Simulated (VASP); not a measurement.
Input of a VASP 6.6.1 run:

The input INCAR:

```
SYSTEM = TePb
PREC = Accurate
ENCUT = 500
EDIFF = 1E-6
ISMEAR = 0
SIGMA = 0.02
LREAL = .False.
LASPH = .True.
NELM = 120
ALGO = Normal
ISIF = 2
LWAVE = .False.
LCHARG = .True.
LELF = .True.
LVHAR = .True.
NBANDS = 17
GGA_COMPAT = .False.
```

File KPOINTS:

```
Automatic mesh
0
Gamma
  8 8 8
  0 0 0
```

File POSCAR:

```
TePb
1.0
    0.0000000000      3.1904425257      3.1904425257
    3.1904425257      0.0000000000      3.1904425257
    3.1904425257      3.1904425257      0.0000000000
Pb Te
1 1
Direct
    0.0000000000      0.0000000000      0.0000000000
    0.5000000000      0.5000000000      0.5000000000
```

Potentials or basis: VASP PAW LDA potentials, release 64 (Pb_d, Te).

Launch:

```bash
$ cat potpaw_LDA.64/Pb_d/POTCAR potpaw_LDA.64/Te/POTCAR > POTCAR
$ mpirun -np 1 vasp_std > vasp.out
```

**Question.** Estimate the band gap on the k mesh.

**Answer.** 0.55 eV.

**Question.** What does it give for the pressure?

**Answer.** 0.1 GPa.

Caveat: spin-orbit coupling is left out, which moves the levels of the heavy elements. A k mesh can miss the band edges.

The LDA single point behind this (2 atoms in its input) took 26 s (wall time) on one MPI rank of Intel Xeon 8481C. The host was shared with other jobs.
